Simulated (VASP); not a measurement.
# AlRu (Pm-3m) in VASP: single point with LDA

Aim: the single point of AlRu with LDA.

All numbers are computed with VASP 6.6.1; they aren't measurements. Logs are shortened: lines on timing, memory, paths and dates and some standing lists are left out, and cuts for length are marked.

### Step 1. The cell of the first run

The structure is cubic, space group Pm-3m (No. 221). Conventional cell: a = 2.954 Å, b = 2.954 Å, c = 2.954 Å, α = 90.00°, β = 90.00°, γ = 90.00°. Within 3.4 Å of Ru (site symmetry m-3m) lie 8 Al at 2.56 Å and 6 Ru at 2.95 Å. Within 3.4 Å of Al (site symmetry m-3m) lie 8 Ru at 2.56 Å and 6 Al at 2.95 Å.

### Step 2. Single point, LDA

INCAR reads:

```
SYSTEM = AlRu
  ALGO = Normal
  EDIFF = 1E-6
  ENCUT = 500
  GGA = CA
  GGA_COMPAT = .False.
  ISIF = 2
  ISMEAR = 0
  LASPH = .True.
  LCHARG = .False.
  LREAL = .False.
  LWAVE = .False.
  NBANDS = 16
  NELM = 120
  PREC = Accurate
  SIGMA = 0.1
```

KPOINTS reads:

```
k-points
0
Gamma
  14 14 14
  0 0 0
```

POSCAR reads:

```
AlRu
1.0
    2.9538694693      0.0000000000      0.0000000000
    0.0000000000      2.9538694693      0.0000000000
    0.0000000000      0.0000000000      2.9538694693
Ru Al
1 1
Direct
    0.0000000000      0.0000000000      0.0000000000
    0.5000000000      0.5000000000      0.5000000000
```

Potentials or basis: VASP PAW LDA potentials, release 64 (Ru_pv, Al).

Started as:

```sh
cat potpaw_LDA.64/Ru_pv/POTCAR potpaw_LDA.64/Al/POTCAR > POTCAR
mpirun -np 1 vasp_std > vasp.out
```

OUTCAR:

```text
SYSTEM = AlRu
   EDIFF = 1E-6
   ENCUT = 500
   GGA = CA
   ISIF = 2
   ISMEAR = 0
   LASPH = .True.
   LREAL = .False.
   NELM = 120
   PREC = Accurate

 ion  position               nearest neighbor table
   1  0.000  0.000  0.000-   2 2.56   2 2.56   2 2.56   2 2.56   2 2.56   2 2.56   2 2.56   2 2.56

   2  0.500  0.500  0.500-   1 2.56   1 2.56   1 2.56   1 2.56   1 2.56   1 2.56   1 2.56   1 2.56

  LATTYP: Found a simple cubic cell.
 ALAT       =     2.9538694693

  Lattice vectors:

 A1 = (   2.9538694693,   0.0000000000,   0.0000000000)
 A2 = (   0.0000000000,   2.9538694693,   0.0000000000)
 A3 = (   0.0000000000,   0.0000000000,   2.9538694693)

Analysis of symmetry for initial positions (statically):
=====================================================================
 Subroutine PRICEL returns:
 Original cell was already a primitive cell.

 Routine SETGRP: Setting up the symmetry group for a
 simple cubic supercell.

 Subroutine GETGRP returns: Found 48 space group operations
 (whereof 48 operations were pure point group operations)
 out of a pool of 48 trial point group operations.

The static configuration has the point symmetry O_h .

Analysis of symmetry for dynamics (positions and initial velocities):
=====================================================================
 Subroutine PRICEL returns:
 Original cell was already a primitive cell.

 Routine SETGRP: Setting up the symmetry group for a
 simple cubic supercell.

 Subroutine GETGRP returns: Found 48 space group operations
 (whereof 48 operations were pure point group operations)
 out of a pool of 48 trial point group operations.

The dynamic configuration has the point symmetry O_h .

 Subroutine INISYM returns: Found 48 space group operations
 (whereof 48 operations are pure point group operations),
 and found     1 'primitive' translations

----------------------------------------------------------------------------------------

                                     Primitive cell

  volume of cell :      25.7735

  direct lattice vectors                    reciprocal lattice vectors
     2.953869469  0.000000000  0.000000000     0.338538994  0.000000000  0.000000000
     0.000000000  2.953869469  0.000000000     0.000000000  0.338538994  0.000000000
     0.000000000  0.000000000  2.953869469     0.000000000  0.000000000  0.338538994

  length of vectors
     2.953869469  2.953869469  2.953869469     0.338538994  0.338538994  0.338538994

  position of ions in fractional coordinates (direct lattice)
     0.000000000  0.000000000  0.000000000
     0.500000000  0.500000000  0.500000000

  ion indices of the primitive-cell ions
   primitive index   ion index
                 1           1
                 2           2

----------------------------------------------------------------------------------------

 KPOINTS: k-points

Automatic generation of k-mesh.
 Grid dimensions read from file:
 generate k-points for:   14   14   14

 Generating k-lattice:

  Cartesian coordinates                     Fractional coordinates (reciprocal lattice)
     0.024181357  0.000000000  0.000000000     0.071428571  0.000000000  0.000000000
     0.000000000  0.024181357  0.000000000     0.000000000  0.071428571  0.000000000
     0.000000000  0.000000000  0.024181357     0.000000000  0.000000000  0.071428571

  Length of vectors
     0.024181357  0.024181357  0.024181357

  Shift w.r.t. Gamma in fractional coordinates (k-lattice)
     0.000000000  0.000000000  0.000000000

 Subroutine IBZKPT returns following result:
 ===========================================

 Found    120 irreducible k-points:

 Following reciprocal coordinates:
            Coordinates               Weight
  0.000000  0.000000  0.000000      1.000000
  0.071429  0.000000  0.000000      6.000000
  0.142857  0.000000  0.000000      6.000000
  0.214286  0.000000  0.000000      6.000000
  0.285714  0.000000  0.000000      6.000000
  0.357143  0.000000  0.000000      6.000000
[... 16 lines left out ...]
  0.285714  0.214286  0.000000     24.000000
  0.357143  0.214286  0.000000     24.000000
 [... further k-points ...]
   k-points           NKPTS =    120   k-points in BZ     NKDIM =    120   number of bands    NBANDS=     16
   number of dos      NEDOS =    301   number of ions     NIONS =      2
   total plane-waves  NPLWV =  13824
   dimension x,y,z NGX =    24 NGY =   24 NGZ =   24
   dimension x,y,z NGXF=    48 NGYF=   48 NGZF=   48
   ions per type =               1   1
   NGX,Y,Z   is equivalent  to a cutoff of  13.51, 13.51, 13.51 a.u.
   NGXF,Y,Z  is equivalent  to a cutoff of  27.01, 27.01, 27.01 a.u.
 SYSTEM =  AlRu
   PREC   = accura    normal or accurate (medium, high low for compatibility)
   ISTART =      0    job   : 0-new  1-cont  2-samecut
   ICHARG =      2    charge: 1-file 2-atom 10-const
   ISPIN  =      1    spin polarized calculation?
   LNONCOLLINEAR =      F non collinear calculations
   LSORBIT =      F    spin-orbit coupling
   LASPH  =      T    aspherical Exc in radial PAW
   ENCUT  =  500.0 eV  36.75 Ry    6.06 a.u.   5.39  5.39  5.39*2*pi/ulx,y,z
   NELM   =    120;   NELMIN=  2; NELMDL= -5     # of ELM steps
   EDIFF  = 0.1E-05   stopping-criterion for ELM
   LREAL  =      F    real-space projection
   EDIFFG = 0.1E-04   stopping-criterion for IOM
   NSW    =      0    number of steps for IOM
   IBRION =     -1    ionic relax: 0-MD 1-quasi-New 2-CG
   NFREE  =      0    steps in history (QN), initial steepest desc. (CG)
   ISIF   =      2    stress and relaxation
   ISYM   =      2    0-nonsym 1-usesym 2-fastsym
   POTIM  = 0.5000    time-step for ionic-motion
   TEBEG  =    0.0;   TEEND  =   0.0 temperature during run
   PSTRESS=    0.0 pullay stress
   NELECT =      17.0000    total number of electrons
   NUPDOWN=      -1.0000    fix difference up-down
   EMIN   =  10.00;   EMAX   =-10.00  energy-range for DOS
   EFERMI =   0.00;   METHOD = LEGACY
   ISMEAR =     0;   SIGMA  =   0.10  broadening in eV -4-tet -1-fermi 0-gaus
   EFERMI_NEDOS =   21; number of points for ismear=-14 and -15
   IALGO  =     38    algorithm
   IMIX   =      4    mixing-type and parameters
     AMIX     =   0.40;   BMIX     =  1.00
     AMIX_MAG =   1.60;   BMIX_MAG =  1.00
  volume/ion in A,a.u.               =      12.89        86.96
  Fermi-wavevector in a.u.,A,eV,Ry     =   1.425060  2.692973 27.630660  2.030796
  Thomas-Fermi vector in A             =   2.545485
   LORBIT       =      0    0 simple, 1 ext, 2 COOP (PROOUT), +10 PAW based schemes
   GGA     = CA    functional components
   LHFCALC =     F    Hartree Fock is set to
   AEXX    =    0.0000 exact exchange contribution
   IVDW    =     0    specifies the selected vdW correction
   LEPSILON=     F    determine dielectric tensor
   LRPA    =     F    only Hartree local field effects (RPA)
 non-spin polarized calculation
 Gauss-broadening in eV      SIGMA  =   0.10
  energy-cutoff  :      500.00
  volume of cell :       25.77
 maximum number of plane-waves:       691
 NGX is ok and might be reduce to    24

 number of electron      16.9999998 magnetization

 Free energy of the ion-electron system (eV)
  ---------------------------------------------------
  ext. energy  EPLUGINS =         0.00000000
  ---------------------------------------------------
  free energy    TOTEN  =       -16.18122213 eV

  energy without entropy =      -16.17222081  energy(sigma->0) =      -16.17672147

 E-fermi :  11.0607     XC(G=0): -12.9894

 val. band max:       11.0436406923   @ k =   0.0714   0.0714   0.0714
 cond. band min:      11.0664502469   @ k =   0.5000   0.2857   0.1429
 fundamental gap:      0.0228095546
 Fermi energy:        11.0606645210

 k-point     1 :       0.0000    0.0000    0.0000
  band No.  band energies     occupation
      1     -30.5166      2.00000
      2     -30.5166      2.00000
      3     -30.5166      2.00000
      4       1.1790      2.00000
      5       7.2592      2.00000
      6       7.2592      2.00000
[... 8 lines left out ...]
     15      22.7380      0.00000
     16      26.7047      0.00000

 k-point     2 :       0.0714    0.0000    0.0000
  band No.  band energies     occupation
      1     -30.5290      2.00000
      2     -30.5156      2.00000
      3     -30.5156      2.00000
      4       1.2806      2.00000
      5       7.2953      2.00000
      6       7.2989      2.00000
[... 8 lines left out ...]
     15      22.7397      0.00000
     16      27.0116      0.00000

 k-point     3 :       0.1429    0.0000    0.0000
  band No.  band energies     occupation
      1     -30.5636      2.00000
      2     -30.5127      2.00000
      3     -30.5127      2.00000
      4       1.5803      2.00000
      5       7.3897      2.00000
      6       7.3987      2.00000
[... 8 lines left out ...]
     15      23.4184      0.00000
     16      27.9763      0.00000

 k-point     4 :       0.2143    0.0000    0.0000
  band No.  band energies     occupation
      1     -30.6133      2.00000
      2     -30.5085      2.00000
      3     -30.5085      2.00000
      4       2.0631      2.00000
      5       7.4430      2.00000
      6       7.5552      2.00000
[... 8 lines left out ...]
     15      23.9786      0.00000
     16      28.5155      0.00000
[... 324 lines left out ...]
 k-point    22 :       0.2143    0.2143    0.0000
  band No.  band energies     occupation
      1     -30.6064      2.00000
      2     -30.6005      2.00000
      3     -30.5002      2.00000
      4       2.8696      2.00000
      5       7.5717      2.00000
      6       7.9609      2.00000
[... 8 lines left out ...]
     15      25.9024      0.00000
     16      26.2352      0.00000

 k-point    23 :       0.2857    0.2143    0.0000
  band No.  band energies     occupation
      1     -30.6574      2.00000
      2     -30.5977      2.00000
      3     -30.4955      2.00000
      4       3.4391      2.00000
      5       7.3992      2.00000
      6       8.1729      2.00000
[... 8 lines left out ...]
     15      25.0991      0.00000
     16      26.5873      0.00000

 k-point    24 :       0.3571    0.2143    0.0000
  band No.  band energies     occupation
      1     -30.7055      2.00000
      2     -30.5927      2.00000
      3     -30.4913      2.00000
      4       4.1012      2.00000
      5       6.9730      2.00000
      6       8.3648      2.00000
[... 8 lines left out ...]
     15      23.9388      0.00000
     16      25.6456      0.00000

 [... further k-points ...]

------------------------ aborting loop because EDIFF is reached ----------------------------------------

  FORCE on cell =-STRESS in cart. coord.  units (eV):
  Direction    XX          YY          ZZ          XY          YZ          ZX
  --------------------------------------------------------------------------------------
  -------------------------------------------------------------------------------------
  Total        0.0959695      0.0959695      0.0959695      0.0000000      0.0000000      0.0000000
  in kB        5.9658199      5.9658199      5.9658199      0.0000000      0.0000000      0.0000000
  external PRESSURE =       5.9658199 kB  Pullay stress =       0.0000000 kB

 VOLUME and BASIS-vectors are now :
 -----------------------------------------------------------------------------
  energy-cutoff  :      500.00
  volume of cell :       25.77
      direct lattice vectors                 reciprocal lattice vectors
     2.953869469  0.000000000  0.000000000     0.338538994  0.000000000  0.000000000
     0.000000000  2.953869469  0.000000000     0.000000000  0.338538994  0.000000000
     0.000000000  0.000000000  2.953869469     0.000000000  0.000000000  0.338538994

 POSITION                                       TOTAL-FORCE (eV/Angst)
 -----------------------------------------------------------------------------------
      0.00000      0.00000      0.00000         0.000000      0.000000      0.000000
      1.47693      1.47693      1.47693         0.000000      0.000000      0.000000
 -----------------------------------------------------------------------------------
    total drift:                                0.000000      0.000000      0.000000

  FREE ENERGIE OF THE ION-ELECTRON SYSTEM (eV)
  ---------------------------------------------------
  free  energy   TOTEN  =       -16.1812221336 eV

  energy  without entropy=      -16.1722208097  energy(sigma->0) =      -16.17672147
```

Run time: 22 s. Hardware: 1 thread of Intel Xeon (Emerald Rapids), shared host; peak memory 0.16 GiB.

What came out:

```
Free energy            : -16.1812 eV
Pressure               : 0.6 GPa
Band gap on the k mesh : zero (an odd number of electrons rules out a gap without spin polarisation)
```

The gap in the log of VASP goes by the Fermi energy; the results here count the filled bands.